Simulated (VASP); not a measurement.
Wanted: the native input for a VASP 6.6.1 run.

```yaml
Task: single point
Functional: PBE
Potentials_or_basis: VASP PAW PBE potentials, release 64 (Pb_d, Se)
Cutoff: 500 eV
k_mesh: 6 × 6 × 6
Occupations: methfessel-paxton, width 0.05 eV
Spin: no spin polarisation
Dipole_correction: no
Further_INCAR_settings: ALGO = Normal; EDIFF = 1e-06; NBANDS = 20
```

The structure of PbSe2 lies in POSCAR:

```
PbSe2
1.0
    2.0150468078      1.1633878169      5.7137171036
   -2.0150468078      1.1633878169      5.7137171036
    0.0000000000     -2.3267756338      5.7137171036
Pb Se
1 2
Direct
    0.0000000000      0.0000000000      0.0000000000
    0.2362761235      0.2362761235      0.2362761235
    0.7637238765      0.7637238765      0.7637238765
```

These files were run (other wordings do the same):

INCAR

```
SYSTEM = PbSe2
PREC = Accurate
ENCUT = 500
EDIFF = 1E-6
ISMEAR = 1
SIGMA = 0.05
LREAL = .False.
LASPH = .True.
NELM = 120
ALGO = Normal
ISIF = 2
LWAVE = .False.
LCHARG = .True.
GGA = PE
LELF = .True.
LVHAR = .True.
NBANDS = 20
GGA_COMPAT = .False.
```

KPOINTS

```
Automatic mesh
0
Gamma
  6 6 6
  0 0 0
```

Potentials or basis: VASP PAW PBE potentials, release 64 (Pb_d, Se).

Run with:

```sh
$ cat potpaw_PBE.64/Pb_d/POTCAR potpaw_PBE.64/Se/POTCAR > POTCAR
$ mpirun -np 1 vasp_std > vasp.out
```

Results of the run:

```
Pressure               : 2.6 GPa
Largest force          : 0.306 eV/Å
Band gap on the k mesh : zero (bands 13 and 14 overlap by 0.63 eV)
```

Caveat: semilocal functionals underestimate gaps, and a narrow one can read as zero; spin-orbit coupling is left out, which moves the levels of the heavy elements.

It took 93 s on 1 thread of Intel Xeon 8481C, on a shared host, peak memory 0.34 GiB.
